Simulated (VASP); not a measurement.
# Al2O3 (Pnnm) in VASP: a series of runs

Al2O3 is run at these levels: LDA; tasks: single point.

All numbers are computed with VASP 6.6.1; they aren't measurements. Logs are shortened: lines on timing, memory, paths and dates and some standing lists are left out, and cuts for length are marked.

### Step 1. The cell of the first run

Symmetry: Pnnm, No. 58, orthorhombic system. The conventional cell has a = 4.776 Å, b = 9.956 Å, c = 2.856 Å, α = 90.00°, β = 90.00°, γ = 90.00°. Within 2.3 Å of Al (site symmetry m) lie 4 O at 1.73 to 1.86 Å. O (site symmetry m) has 3 Al at 1.76 to 1.86 Å within 2.3 Å. O (site symmetry 2/m) has 2 Al at 1.73 Å within 2.3 Å.

### Step 2. Single point, LDA (strain +0.040 along x and y, -0.040 along z)

Input file INCAR:

```
SYSTEM = Al2O3
PREC = Accurate
ENCUT = 520
EDIFF = 1E-7
ISMEAR = 0
SIGMA = 0.05
LREAL = .FALSE.
LASPH = .TRUE.
NELM = 80
ALGO = Normal
ISIF = 2
LWAVE = .FALSE.
LCHARG = .TRUE.
GGA = CA
LELF = .TRUE.
LVHAR = .TRUE.
NBANDS = 35
```

Input file KPOINTS:

```
regular mesh
0
G
  6 4 8
  0 0 0
```

Input file POSCAR:

```
Al2O3
1.0
    4.7762891407      0.0000000000      0.0000000000
    0.0000000000      9.9560459829      0.0000000000
    0.0000000000      0.0000000000      2.8556043873
Al O
4 6
Direct
    0.4138788494      0.3309999366      0.5000000000
    0.5861211506      0.6690000634      0.5000000000
    0.9138788494      0.1690000634      0.0000000000
    0.0861211506      0.8309999366      0.0000000000
    0.7315554251      0.2226862107      0.5000000000
    0.0000000000      0.0000000000      0.0000000000
    0.7684445749      0.7226862107      0.0000000000
    0.2315554251      0.2773137893      0.0000000000
    0.2684445749      0.7773137893      0.5000000000
    0.5000000000      0.5000000000      0.5000000000
```

Potentials or basis: VASP PAW LDA potentials, release 64 (Al, O).

On the command line:

```bash
$ cat potpaw_LDA.64/Al/POTCAR potpaw_LDA.64/O/POTCAR > POTCAR
$ mpirun -np 1 vasp_std > vasp.out
```

OUTCAR:

```text
SYSTEM = Al2O3
   PREC = Accurate
   ENCUT = 520
   EDIFF = 1E-7
   ISMEAR = 0
   LREAL = .FALSE.
   LASPH = .TRUE.
   NELM = 80
   ISIF = 2
   GGA = CA

 ion  position               nearest neighbor table
   1  0.414  0.331  0.500-  10 1.73   8 1.76   8 1.76   5 1.86   3 3.22   3 3.22   3 3.22   3 3.22

   2  0.586  0.669  0.500-  10 1.73   7 1.76   7 1.76   9 1.86   4 3.22   4 3.22   4 3.22   4 3.22

   3  0.914  0.169  0.000-   6 1.73   5 1.76   5 1.76   8 1.86   1 3.22   1 3.22   1 3.22   1 3.22

   4  0.086  0.831  0.000-   6 1.73   9 1.76   9 1.76   7 1.86   2 3.22   2 3.22   2 3.22   2 3.22

   5  0.732  0.223  0.500-   3 1.76   3 1.76   1 1.86
   6  0.000  0.000  0.000-   3 1.73   4 1.73
   7  0.768  0.723  0.000-   2 1.76   2 1.76   4 1.86
   8  0.232  0.277  0.000-   1 1.76   1 1.76   3 1.86
   9  0.268  0.777  0.500-   4 1.76   4 1.76   2 1.86
  10  0.500  0.500  0.500-   1 1.73   2 1.73

  LATTYP: Found a simple orthorhombic cell.
 ALAT       =     2.8556043873
 B/A-ratio  =     1.6726018359
 C/A-ratio  =     3.4864934468

  Lattice vectors:

 A1 = (   0.0000000000,   0.0000000000,   2.8556043873)
 A2 = (   4.7762891407,   0.0000000000,   0.0000000000)
 A3 = (   0.0000000000,   9.9560459829,   0.0000000000)

Analysis of symmetry for initial positions (statically):
=====================================================================
 Subroutine PRICEL returns:
 Original cell was already a primitive cell.

 Routine SETGRP: Setting up the symmetry group for a
 simple orthorhombic supercell.

 Subroutine GETGRP returns: Found  8 space group operations
 (whereof  4 operations were pure point group operations)
 out of a pool of  8 trial point group operations.

The static configuration has the point symmetry C_2h.
 The point group associated with its full space group is D_2h.

Analysis of symmetry for dynamics (positions and initial velocities):
=====================================================================
 Subroutine PRICEL returns:
 Original cell was already a primitive cell.

 Routine SETGRP: Setting up the symmetry group for a
 simple orthorhombic supercell.

 Subroutine GETGRP returns: Found  8 space group operations
 (whereof  4 operations were pure point group operations)
 out of a pool of  8 trial point group operations.

The dynamic configuration has the point symmetry C_2h.
 The point group associated with its full space group is D_2h.

 Subroutine INISYM returns: Found  8 space group operations
 (whereof  4 operations are pure point group operations),
 and found     1 'primitive' translations

----------------------------------------------------------------------------------------

                                     Primitive cell

  volume of cell :     135.7924

  direct lattice vectors                    reciprocal lattice vectors
     4.776289141  0.000000000  0.000000000     0.209367559  0.000000000  0.000000000
     0.000000000  9.956045983  0.000000000     0.000000000  0.100441481  0.000000000
     0.000000000  0.000000000  2.855604387     0.000000000  0.000000000  0.350188564

  length of vectors
     4.776289141  9.956045983  2.855604387     0.209367559  0.100441481  0.350188564

  position of ions in fractional coordinates (direct lattice)
     0.413878849  0.330999937  0.500000000
     0.586121151  0.669000063  0.500000000
     0.913878849  0.169000063  0.000000000
     0.086121151  0.830999937  0.000000000
     0.731555425  0.222686211  0.500000000
     0.000000000  0.000000000  0.000000000
     0.768444575  0.722686211  0.000000000
     0.231555425  0.277313789  0.000000000
     0.268444575  0.777313789  0.500000000
     0.500000000  0.500000000  0.500000000

  ion indices of the primitive-cell ions
   primitive index   ion index
                 1           1
                 2           2
                 3           3
                 4           4
                 5           5
                 6           6
                 7           7
                 8           8
                 9           9
                10          10

----------------------------------------------------------------------------------------

 KPOINTS: regular mesh

Automatic generation of k-mesh.
 Grid dimensions read from file:
 generate k-points for:    6    4    8

 Generating k-lattice:

  Cartesian coordinates                     Fractional coordinates (reciprocal lattice)
     0.034894593  0.000000000  0.000000000     0.166666667  0.000000000  0.000000000
     0.000000000  0.025110370  0.000000000     0.000000000  0.250000000  0.000000000
     0.000000000  0.000000000  0.043773571     0.000000000  0.000000000  0.125000000

  Length of vectors
     0.034894593  0.025110370  0.043773571

  Shift w.r.t. Gamma in fractional coordinates (k-lattice)
     0.000000000  0.000000000  0.000000000

 Subroutine IBZKPT returns following result:
 ===========================================

 Found     60 irreducible k-points:

 Following reciprocal coordinates:
            Coordinates               Weight
  0.000000  0.000000  0.000000      1.000000
  0.166667  0.000000  0.000000      2.000000
  0.333333  0.000000  0.000000      2.000000
  0.500000  0.000000  0.000000      1.000000
  0.000000  0.250000  0.000000      2.000000
  0.166667  0.250000  0.000000      4.000000
[... 16 lines left out ...]
  0.333333  0.500000  0.125000      4.000000
  0.500000  0.500000  0.125000      2.000000
 [... further k-points ...]
   k-points           NKPTS =     60   k-points in BZ     NKDIM =     60   number of bands    NBANDS=     35
   number of dos      NEDOS =    301   number of ions     NIONS =     10
   total plane-waves  NPLWV =  69120
   dimension x,y,z NGX =    36 NGY =   80 NGZ =   24
   dimension x,y,z NGXF=    72 NGYF=  160 NGZF=   48
   ions per type =               4   6
   NGX,Y,Z   is equivalent  to a cutoff of  12.53, 13.36, 13.97 a.u.
   NGXF,Y,Z  is equivalent  to a cutoff of  25.06, 26.72, 27.94 a.u.
 SYSTEM =  Al2O3
   PREC   = accura    normal or accurate (medium, high low for compatibility)
   ISTART =      0    job   : 0-new  1-cont  2-samecut
   ICHARG =      2    charge: 1-file 2-atom 10-const
   ISPIN  =      1    spin polarized calculation?
   LNONCOLLINEAR =      F non collinear calculations
   LSORBIT =      F    spin-orbit coupling
   LASPH  =      T    aspherical Exc in radial PAW
   ENCUT  =  520.0 eV  38.22 Ry    6.18 a.u.   8.88 18.51  5.31*2*pi/ulx,y,z
   NELM   =     80;   NELMIN=  2; NELMDL= -5     # of ELM steps
   EDIFF  = 0.1E-06   stopping-criterion for ELM
   LREAL  =      F    real-space projection
   EDIFFG = 0.1E-05   stopping-criterion for IOM
   NSW    =      0    number of steps for IOM
   IBRION =     -1    ionic relax: 0-MD 1-quasi-New 2-CG
   NFREE  =      0    steps in history (QN), initial steepest desc. (CG)
   ISIF   =      2    stress and relaxation
   ISYM   =      2    0-nonsym 1-usesym 2-fastsym
   POTIM  = 0.5000    time-step for ionic-motion
   TEBEG  =    0.0;   TEEND  =   0.0 temperature during run
   PSTRESS=    0.0 pullay stress
   NELECT =      48.0000    total number of electrons
   NUPDOWN=      -1.0000    fix difference up-down
   EMIN   =  10.00;   EMAX   =-10.00  energy-range for DOS
   EFERMI =   0.00;   METHOD = LEGACY
   ISMEAR =     0;   SIGMA  =   0.05  broadening in eV -4-tet -1-fermi 0-gaus
   EFERMI_NEDOS =   21; number of points for ismear=-14 and -15
   IALGO  =     38    algorithm
   IMIX   =      4    mixing-type and parameters
     AMIX     =   0.40;   BMIX     =  1.00
     AMIX_MAG =   1.60;   BMIX_MAG =  1.00
  volume/ion in A,a.u.               =      13.58        91.64
  Fermi-wavevector in a.u.,A,eV,Ry     =   1.157524  2.187403 18.229931  1.339862
  Thomas-Fermi vector in A             =   2.294135
   LORBIT       =      0    0 simple, 1 ext, 2 COOP (PROOUT), +10 PAW based schemes
   GGA     = CA    functional components
   LHFCALC =     F    Hartree Fock is set to
   AEXX    =    0.0000 exact exchange contribution
   IVDW    =     0    specifies the selected vdW correction
   LEPSILON=     F    determine dielectric tensor
   LRPA    =     F    only Hartree local field effects (RPA)
 non-spin polarized calculation
 Gauss-broadening in eV      SIGMA  =   0.05
  energy-cutoff  :      520.00
  volume of cell :      135.79
 maximum number of plane-waves:      3706
 NGX is ok and might be reduce to    36

 number of electron      48.0000010 magnetization

 Free energy of the ion-electron system (eV)
  ---------------------------------------------------
  ext. energy  EPLUGINS =         0.00000000
  ---------------------------------------------------
  free energy    TOTEN  =       -80.38955098 eV

  energy without entropy =      -80.38955098  energy(sigma->0) =      -80.38955098

 E-fermi :   2.5849     XC(G=0):  -9.3733

 val. band max:        2.3428444580   @ k =   0.0000   0.0000   0.0000
 cond. band min:       5.0455220050   @ k =   0.0000   0.0000   0.0000
 fundamental gap:      2.7026775470
 Fermi energy:         2.5849321672

 k-point     1 :       0.0000    0.0000    0.0000
  band No.  band energies     occupation
      1     -17.3234      2.00000
      2     -17.2674      2.00000
      3     -16.1481      2.00000
      4     -16.1310      2.00000
      5     -14.2131      2.00000
      6     -14.0991      2.00000
[... 27 lines left out ...]
     34      11.8395      0.00000
     35      13.2675      0.00000

 k-point     2 :       0.1667    0.0000    0.0000
  band No.  band energies     occupation
      1     -17.2557      2.00000
      2     -17.2010      2.00000
      3     -16.2414      2.00000
      4     -16.2194      2.00000
      5     -14.2010      2.00000
      6     -14.1035      2.00000
[... 27 lines left out ...]
     34      11.7589      0.00000
     35      12.9097      0.00000
[... 796 lines left out ...]
     34      12.0425      0.00000
     35      12.7614      0.00000

 k-point    24 :       0.5000    0.5000    0.1250
  band No.  band energies     occupation
      1     -16.6984      2.00000
      2     -16.6984      2.00000
      3     -16.6616      2.00000
      4     -16.6616      2.00000
      5     -14.0851      2.00000
      6     -14.0851      2.00000
[... 27 lines left out ...]
     34      12.2527      0.00000
     35      12.3376      0.00000

 [... further k-points ...]

------------------------ aborting loop because EDIFF is reached ----------------------------------------

  FORCE on cell =-STRESS in cart. coord.  units (eV):
  Direction    XX          YY          ZZ          XY          YZ          ZX
  --------------------------------------------------------------------------------------
  -------------------------------------------------------------------------------------
  Total       -5.2604876    -14.5582063      8.8761790      0.0000000      0.0000000      0.0000000
  in kB      -62.0670410   -171.7682570    104.7275851      0.0000000      0.0000000      0.0000000
  external PRESSURE =     -43.0359043 kB  Pullay stress =       0.0000000 kB

 VOLUME and BASIS-vectors are now :
 -----------------------------------------------------------------------------
  energy-cutoff  :      520.00
  volume of cell :      135.79
      direct lattice vectors                 reciprocal lattice vectors
     4.776289141  0.000000000  0.000000000     0.209367559  0.000000000  0.000000000
     0.000000000  9.956045983  0.000000000     0.000000000  0.100441481  0.000000000
     0.000000000  0.000000000  2.855604387     0.000000000  0.000000000  0.350188564

 POSITION                                       TOTAL-FORCE (eV/Angst)
 -----------------------------------------------------------------------------------
      1.97681      3.29545      1.42780         0.994401      1.172453      0.000000
      2.79948      6.66060      1.42780        -0.994401     -1.172453      0.000000
      4.36495      1.68257      0.00000         0.994401     -1.172453      0.000000
      0.41134      8.27347      0.00000        -0.994401      1.172453     -0.000000
      3.49412      2.21707      1.42780        -0.671087      0.594018      0.000000
      0.00000      0.00000      0.00000         0.000000      0.000000      0.000000
      3.67031      7.19510      0.00000         0.671087      0.594018      0.000000
      1.10598      2.76095      0.00000        -0.671087     -0.594018      0.000000
      1.28217      7.73897      1.42780         0.671087     -0.594018      0.000000
      2.38814      4.97802      1.42780         0.000000      0.000000      0.000000
 -----------------------------------------------------------------------------------
    total drift:                               -0.000000      0.000000      0.000000

  FREE ENERGIE OF THE ION-ELECTRON SYSTEM (eV)
  ---------------------------------------------------
  free  energy   TOTEN  =       -80.3895509768 eV

  energy  without entropy=      -80.3895509768  energy(sigma->0) =      -80.38955098
```

It took 2.7 min on 1 thread of Intel Xeon 8481C, shared host; peak memory 0.34 GiB.

What came out:

| Quantity | Value |
| --- | --- |
| Free energy | -80.3896 eV |
| Pressure | -4.3 GPa |
| Largest force | 1.537 eV/Å |
| Band gap on the k mesh | 2.70 eV |

Forces in eV/Å, atoms in the order of the input:
```
Al   0.994  1.172  0.000
Al  -0.994 -1.172  0.000
Al   0.994 -1.172  0.000
Al  -0.994  1.172  0.000
O   -0.671  0.594  0.000
O    0.000  0.000  0.000
O    0.671  0.594  0.000
O   -0.671 -0.594  0.000
O    0.671 -0.594  0.000
O    0.000  0.000  0.000
```

Stress tensor (GPa, compression positive):
```
 -6.21   0.00   0.00
  0.00 -17.18   0.00
  0.00   0.00  10.47
```

Caveat: the cell differs from its parent crystal (strain +0.040 along x and y, -0.040 along z); the stress differs along the axes, from -17 to 10 GPa; forces of over 1 eV/Å act on the atoms, so gaps and moduli don't describe the material at rest. A k mesh can miss the band edges.

### Step 3. Single point, LDA (strain +0.080 along x and y, -0.080 along z)

Input file INCAR:

```
ALGO = Normal
EDIFF = 1E-7
ENCUT = 520
GGA = CA
ISIF = 2
ISMEAR = 0
LASPH = True
LCHARG = True
LELF = True
LREAL = False
LVHAR = True
LWAVE = False
NBANDS = 35
NELM = 80
PREC = Accurate
SIGMA = 0.05
```

Input file KPOINTS:

```
k-points
0
Gamma
  6 4 8
```

Edit POSCAR of step 2 so:

```diff
@@ -2,5 +2,5 @@
 1.0
-    4.7762891407      0.0000000000      0.0000000000
-    0.0000000000      9.9560459829      0.0000000000
-    0.0000000000      0.0000000000      2.8556043873
+    4.9599925692      0.0000000000      0.0000000000
+    0.0000000000     10.3389708284      0.0000000000
+    0.0000000000      0.0000000000      2.7366208711
 Al O
```

Potentials or basis: VASP PAW LDA potentials, release 64 (Al, O).

On the command line:

```bash
$ cat potpaw_LDA.64/Al/POTCAR potpaw_LDA.64/O/POTCAR > POTCAR
$ mpirun -np 1 vasp_std > vasp.out
```

Wall time 3 min (1 thread of Intel Xeon 8481C, shared host); peak memory 0.34 GiB.

Results (log left out):

```yaml
Free_energy: -78.7373 eV
Pressure: -6.3 GPa
Largest_force: 2.664 eV/Å
Band_gap_on_the_k_mesh: 1.70 eV
```

Forces on the atoms (eV/Å):
```
Al   1.655  2.088  0.000
Al  -1.655 -2.088  0.000
Al   1.655 -2.088  0.000
Al  -1.655  2.088  0.000
O   -1.086  0.987  0.000
O    0.000  0.000  0.000
O    1.086  0.987  0.000
O   -1.086 -0.987  0.000
O    1.086 -0.987  0.000
O    0.000  0.000  0.000
```

Stress tensor (GPa, compression positive):
```
-10.84   0.00   0.00
  0.00 -30.09   0.00
  0.00   0.00  21.98
```

Levels at points of the mesh, in eV from the valence-band top:
| k point | band 20 | band 21 | band 22 | band 23 | band 24 | band 25 | band 26 | band 27 | band 28 | band 29 |
| --- | --- | --- | --- | --- | --- | --- | --- | --- | --- | --- |
| (0.00, 0.00, 0.00) | -3.42 | -2.15 | -1.63 | -0.02 | 0.00 | 1.70 | 3.69 | 4.68 | 5.38 | 5.50 |
| (0.50, 0.00, 0.00) | -3.91 | -2.01 | -2.01 | -0.01 | -0.01 | 3.86 | 3.86 | 5.28 | 5.28 | 5.64 |
| (0.00, 0.50, 0.00) | -3.49 | -1.88 | -1.88 | -0.01 | -0.01 | 2.49 | 2.49 | 5.50 | 5.50 | 5.80 |
| (0.50, 0.50, 0.00) | -4.03 | -1.95 | -1.95 | -0.01 | -0.01 | 3.75 | 3.75 | 5.13 | 5.13 | 6.33 |
| (0.00, 0.00, 0.50) | -3.68 | -2.80 | -2.80 | -1.29 | -1.29 | 4.66 | 4.66 | 5.79 | 5.79 | 6.94 |
| (0.50, 0.00, 0.50) | -3.60 | -2.80 | -2.80 | -1.34 | -1.34 | 4.38 | 4.38 | 5.92 | 5.92 | 7.05 |
| (0.00, 0.50, 0.50) | -3.74 | -2.80 | -2.80 | -1.27 | -1.27 | 4.59 | 4.59 | 5.95 | 5.95 | 6.77 |
| (0.50, 0.50, 0.50) | -3.45 | -2.86 | -2.86 | -1.36 | -1.36 | 4.56 | 4.56 | 5.64 | 5.64 | 7.07 |

Caveat: the cell differs from its parent crystal (strain +0.080 along x and y, -0.080 along z); the stress differs along the axes, from -30 to 22 GPa; forces of over 1 eV/Å act on the atoms, so gaps and moduli don't describe the material at rest.

### Step 4. Single point, LDA (strain +0.000 along x and y, +0.080 along z)

Input file INCAR:

```
ALGO = Normal
EDIFF = 1E-7
ENCUT = 520
GGA = CA
ISIF = 2
ISMEAR = 0
LASPH = True
LCHARG = False
LREAL = False
LWAVE = False
NBANDS = 35
NELM = 100
PREC = Accurate
SIGMA = 0.05
```

KPOINTS is that of step 3.

Edit POSCAR of step 3 so:

```diff
@@ -2,5 +2,5 @@
 1.0
-    4.9599925692      0.0000000000      0.0000000000
-    0.0000000000     10.3389708284      0.0000000000
-    0.0000000000      0.0000000000      2.7366208711
+    4.5925857122      0.0000000000      0.0000000000
+    0.0000000000      9.5731211374      0.0000000000
+    0.0000000000      0.0000000000      3.2125549357
 Al O
```

On the command line:

```bash
$ cat potpaw_LDA.64/Al/POTCAR potpaw_LDA.64/O/POTCAR > POTCAR
$ mpirun -np 1 vasp_std > vasp.out
```

Wall time 2.5 min (1 thread of Intel Xeon 8481C, shared host); peak memory 0.33 GiB.

Results (log left out):

```
Free energy            : -80.2390 eV
Pressure               : -8.8 GPa
Largest force          : 0.944 eV/Å
Band gap on the k mesh : 3.36 eV
```

Forces in eV/Å, atoms in the order of the input:
```
Al  -0.591 -0.736  0.000
Al   0.591  0.736  0.000
Al  -0.591  0.736  0.000
Al   0.591 -0.736  0.000
O    0.665 -0.468  0.000
O    0.000  0.000  0.000
O   -0.665 -0.468  0.000
O    0.665  0.468  0.000
O   -0.665  0.468  0.000
O    0.000  0.000  0.000
```

Stress tensor (GPa, compression positive):
```
 -5.64   0.00   0.00
  0.00  -0.28   0.00
  0.00   0.00 -20.46
```

Levels at points of the mesh, in eV from the valence-band top:
```
           k point  band 22  band 23  band 24  band 25  band 26  band 27
(0.00, 0.00, 0.00)    -0.09    -0.08     0.00     3.36     4.82     5.79
(0.50, 0.00, 0.00)    -0.59    -0.04    -0.04     5.79     5.79     6.24
(0.00, 0.50, 0.00)    -0.40    -0.05    -0.05     3.99     3.99     6.06
(0.50, 0.50, 0.00)    -0.50    -0.04    -0.04     5.74     5.74     6.19
(0.00, 0.00, 0.50)    -0.93    -0.43    -0.43     7.25     7.25     7.47
(0.50, 0.00, 0.50)    -1.15    -0.40    -0.40     7.28     7.28     8.33
(0.00, 0.50, 0.50)    -1.16    -0.27    -0.27     7.07     7.07     7.68
(0.50, 0.50, 0.50)    -1.04    -0.53    -0.53     7.47     7.47     8.26
```

Caveat: the cell differs from its parent crystal (strain +0.000 along x and y, +0.080 along z); the stress differs along the axes, from -20 to -0 GPa. A k mesh can miss the band edges.

### Step 5. The runs side by side

```tsv
cell	gap on the mesh (eV)	pressure (GPa)	largest force (eV/Å)
a = 4.776, b = 9.956, c = 2.856 Å, 10 atoms	2.70	-4.3	1.54
a = 4.960, b = 10.339, c = 2.737 Å, 10 atoms	1.70	-6.3	2.66
a = 4.593, b = 9.573, c = 3.213 Å, 10 atoms	3.36	-8.8	0.94
```

Alike in all rows: task single point; level LDA; potentials or basis VASP PAW LDA potentials, release 64 (Al, O); no spin polarisation; k mesh 6 × 4 × 8; cutoff (eV) 520; smearing gaussian 0.05 eV.

Caveats: forces of over 1 eV/Å act on the atoms, so gaps and moduli don't describe the material at rest (at least some runs); the stress differs along the axes, from -17 to 10 GPa (at least some runs); the stress differs along the axes, from -30 to 22 GPa (at least some runs); the stress differs along the axes, from -20 to -0 GPa (at least some runs).

Absolute energies hang on the potentials; compare differences alone.
